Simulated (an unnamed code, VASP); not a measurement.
# Te2Mo in VASP and in the unnamed code

```
CELL_PARAMETERS angstrom
3.56126 0.00000 0.00000
-1.78063 3.08414 0.00000
0.00000 0.00000 18.04951
ATOMIC_POSITIONS crystal
Te 0.33333 0.66667 0.90089
Te 0.33333 0.66667 0.09911
Mo 0.00000 0.00000 0.00000
```

Change from the starting cell: strain along c alone, the other axes held, atoms relaxed: +3.0 %.

Alike in both runs: functional r2SCAN; k mesh 12 × 12 × 2; occupations gaussian, width 0.02 eV; no spin polarisation.

The unnamed code relaxed the structure, and its values are those at the end. VASP's run is a single point on that final structure, the one shown.

```csv
,VASP,unnamed code
version,VASP 6.6.1,unnamed code
potentials or method,"VASP PAW PBE potentials, release 64 (Te, Mo_sv)","scalar-relativistic, plane waves, PAW"
plane-wave cutoff (eV),520,500
valence electrons in the cell,26,46
```

VASP gave:

```
gap on the k mesh at the Fermi level (eV) : 1.12
least direct gap on the mesh (eV)         : 1.12
rms of the force components (eV/Å)        : 0.013
```

Task: What did the unnamed code give for the same quantities?

Result: gap on the k mesh at the Fermi level (eV): 1.12; least direct gap on the mesh (eV): 1.12; rms of the force components (eV/Å): 0.001.

VASP's potentials were made for PBE, not for r2SCAN. With one functional, cell and mesh, what is left measures potentials, basis and numerics. VASP's potentials hold 26 valence electrons a cell and the unnamed code's 46, so a difference there can come from the potentials and not from the codes. The unnamed code's warnings: stress scf threshold loose.

Neither program's run includes spin-orbit coupling.

Run times:

|  | VASP | unnamed code |
| --- | --- | --- |
| wall time | not given | 5.5 min |
| run on | 1 core | 1 thread |
| processor | AMD EPYC 9R45 (Zen 5) | Intel Xeon at 2.5 GHz (Skylake/Cascade Lake) |
| launch command | `mpirun -np 1 vasp_std > vasp.out` | `dft run input.yaml --threads 1 --pin off --max-ram 2560MiB --backend cpu --events-out ev --progress --plain --runs-dir out` |

Each time is that of a single run on a shared host, so it is rough. The unnamed code's time covers its whole relaxation, of 5 steps. The unnamed code was a development build.
